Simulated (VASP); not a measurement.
Here is a VASP 6.6.1 calculation.

Contents of INCAR:

```
PREC = Accurate ; ENCUT = 400
EDIFF = 1E-6 ; ISMEAR = 1
SIGMA = 0.1 ; LREAL = F
LASPH = T ; NELM = 120
ALGO = Normal ; ISIF = 2
LWAVE = F ; LCHARG = T
LDIPOL = T ; IDIPOL = 3
DIPOL = 0.5 0.5 0.648 ; LELF = T
LVHAR = T ; LVACPOTAV = T
NBANDS = 36 ; GGA_COMPAT = F
NELMDL = -8
```

Contents of KPOINTS:

```
regular mesh
0
Gamma
  14 14 1
```

The input POSCAR:

```
W
1.0
    2.6946228023      0.0000000044      0.0000000000
   -0.8982076298      2.5405147314      0.0000000000
    0.0000000000      0.0000000000     28.4042835226
W
4
Direct
    0.5000000000      0.5000000000      0.5311054389
    0.0000000000      0.0000000000      0.6093038294
    0.5000000000      0.5000000000      0.6878679609
    0.0000000000      0.0000000000      0.7638126362
```

Potentials or basis: VASP PAW LDA potentials, release 64 (W_sv).

Launch:

```bash
$ cat potpaw_LDA.64/W_sv/POTCAR > POTCAR
$ mpirun -np 1 vasp_std > vasp.out
```

Question: Estimate the largest force.

Answer: 0.569 eV/Å.

Question: Estimate the band gap on the k mesh.

Answer: Zero (bands 28 and 29 overlap by 2.08 eV).

Forces in eV/Å, atoms in the order of the input:
```
W    0.000  0.000  0.498
W    0.000  0.000 -0.569
W    0.000  0.000 -0.002
W    0.000  0.000  0.073
```

Caveat: spin-orbit coupling is left out, which moves the levels of the heavy elements.

The LDA single point behind this (4 atoms in its input) took 6.1 min of wall time on one MPI rank of Intel Xeon (Emerald Rapids). The host was shared, so the time is rough.
